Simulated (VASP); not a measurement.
Input of a VASP 6.6.1 run:

Contents of INCAR:

```
PREC     = Accurate       # precision mode
ENCUT    = 520            # plane-wave cutoff, eV
EDIFF    = 1E-6           # SCF threshold, eV
ISMEAR   = 0              # smearing method
SIGMA    = 0.01           # smearing width, eV
LREAL    = F              # projectors in reciprocal space
LASPH    = T              # aspherical terms in the spheres
NELM     = 60             # most SCF steps
ALGO     = Normal         # electronic algorithm
ISIF     = 2              # what is computed and relaxed
LWAVE    = F              # write WAVECAR
LCHARG   = F              # write CHGCAR
GGA      = PE             # functional
NBANDS   = 31             # bands
```

The input KPOINTS:

```
regular mesh
0
Gamma
  10 10 4
```

Contents of POSCAR:

```
MgZn2TeS2
1.0
    3.7790118304      0.0000000000      0.0000000000
    0.0000000000      3.7790118304      0.0000000000
    0.0000000000      0.0000000000     10.9870078821
Mg Zn Te S
1 2 1 2
Direct
    0.0000000000      0.0000000000      0.0000000000
    0.5000000000      0.0000000000      0.5899334507
    0.0000000000      0.5000000000      0.4100665493
    0.5000000000      0.5000000000      0.0000000000
    0.5000000000      0.0000000000      0.3765616926
    0.0000000000      0.5000000000      0.6234383074
```

Potentials or basis: VASP PAW PBE potentials, release 64 (Mg, Zn, Te, S).

Launch:

```bash
$ cat potpaw_PBE.64/Mg/POTCAR potpaw_PBE.64/Zn/POTCAR potpaw_PBE.64/Te/POTCAR potpaw_PBE.64/S/POTCAR > POTCAR
$ mpirun -np 1 vasp_std > vasp.out
```

(1) Predict the band gap on the k mesh.

(2) Estimate the pressure.

(3) What does it give for the largest force?

Answers

(1) 0.01 eV (least direct gap 0.32 eV).

(2) 0.0 GPa.

(3) 0.025 eV/Å.

Caveat: the smearing spreads over this small gap; semilocal functionals underestimate gaps, and a narrow one can read as zero; spin-orbit coupling is left out, which moves the levels of the heavy elements.

Cost: the PBE single point behind this (6 atoms in its input) needed 3 min of wall time on one MPI rank of Intel Xeon 6975P-C (Granite Rapids). The host was shared, so the time is rough.
